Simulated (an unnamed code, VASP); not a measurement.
## InGaN: VASP beside the unnamed code

```
In Ga N
1.0
     3.73718    0.00000    0.00000
    -1.86859    3.23649    0.00000
     0.00000    0.00000    6.20388
In Ga N
1 1 1
Direct
  0.00000 0.00000 0.08428
  0.00000 0.00000 0.67447
  0.00000 0.00000 0.39750
```

Alike in both runs: functional PBE; k mesh 12 × 12 × 8; occupations gaussian, width 0.1 eV; no spin polarisation.

The unnamed code relaxed the structure, and its values are those at the end. VASP's run is a single point on that final structure, the one shown.

```csv
,VASP,unnamed code
version,VASP 6.6.1,unnamed code
potentials or method,"VASP PAW PBE potentials, release 64 (In_d, Ga_d, N)","scalar-relativistic, plane waves, PAW"
plane-wave cutoff (eV),520,420
valence electrons in the cell,31,31
```

VASP gave:

```
gap on the k mesh at the Fermi level (eV) : none
pressure (GPa)                            : -0.2
rms of the force components (eV/Å)        : 0.048
```

Question: Estimate the unnamed code's values.

Answer: gap on the k mesh at the Fermi level (eV): none; pressure (GPa): 0.0; rms of the force components (eV/Å): 0.001.

A gap of «none» marks a metal or a gap that the smearing closes.

Run times:

|  | VASP | unnamed code |
| --- | --- | --- |
| wall time | not given | 152 s |
| run on | 1 core | 1 thread |
| processor | Intel Xeon Platinum 8375C (Ice Lake) | Intel Xeon at 2.5 GHz (Skylake/Cascade Lake) |
| launch command | `mpirun -np 1 vasp_std > vasp.out` | `dft run input.yaml --threads 1 --pin off --max-ram 2560MiB --backend cpu --events-out ev --progress --plain --runs-dir out` |

Each time is that of a single run on a host shared with other jobs, which can slow it. The unnamed code's time covers its whole relaxation, of 5 steps. The unnamed code was a development build.
